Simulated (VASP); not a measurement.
A run of VASP 6.6.1 is set up as follows.

File INCAR:

```
SYSTEM = Ta4H3
  PREC = Accurate
  ENCUT = 500
  EDIFF = 1E-7
  ISMEAR = 0
  SIGMA = 0.2
  LREAL = .FALSE.
  LASPH = .TRUE.
  NELM = 120
  ALGO = Normal
  ISIF = 3
  LWAVE = .FALSE.
  LCHARG = .FALSE.
  GGA = PE
  IBRION = 2
  NSW = 36
  EDIFFG = -0.08
  GGA_COMPAT = .FALSE.
  NELMIN = 4
```

Contents of KPOINTS:

```
Automatic mesh
0
G
  4 4 4
  0 0 0
```

The input POSCAR:

```
Ta4H3
1.0
   -2.9313672300      2.9313672300      2.9313672300
    2.9313672300     -2.9313672300      2.9313672300
    2.9313672300      2.9313672300     -2.9313672300
Ta H
4 3
Direct
    0.5000000000      0.5000000000      0.5000000000
    0.0000000000      0.0000000000      0.5000000000
    0.0000000000      0.5000000000      0.0000000000
    0.5000000000      0.0000000000      0.0000000000
    0.0000000000      0.5000000000      0.5000000000
    0.5000000000      0.0000000000      0.5000000000
    0.5000000000      0.5000000000      0.0000000000
```

Potentials or basis: VASP PAW PBE potentials, release 64 (Ta_pv, H).

The run is started by

```bash
$ cat potpaw_PBE.64/Ta_pv/POTCAR potpaw_PBE.64/H/POTCAR > POTCAR
$ mpirun -np 1 vasp_std > vasp.out
```

What does it give for the space group after relaxing (to 0.1 Å)?

Im-3m (No. 229).

What does it give for the band gap on the k mesh?

Zero (an odd number of electrons rules out a gap without spin polarisation).

Final structure:
```
Ta H
1.0
    -2.78164    2.78164    2.78164
     2.78164   -2.78164    2.78164
     2.78164    2.78164   -2.78164
Ta H
4 3
Direct
  0.50000 0.50000 0.50000
  0.00000 0.00000 0.50000
  0.00000 0.50000 0.00000
  0.50000 0.00000 0.00000
  0.00000 0.50000 0.50000
  0.50000 0.00000 0.50000
  0.50000 0.50000 0.00000
```

Caveat: spin-orbit coupling is left out, which moves the levels of the heavy elements; an odd number of electrons without spin polarisation forces a metal; a magnetic or distorted state may lie lower.

The PBE cell relaxation behind this (7 atoms in its input) took 92 s of wall time on one MPI rank of Intel Xeon 8481C. The host was shared, so the time is rough.
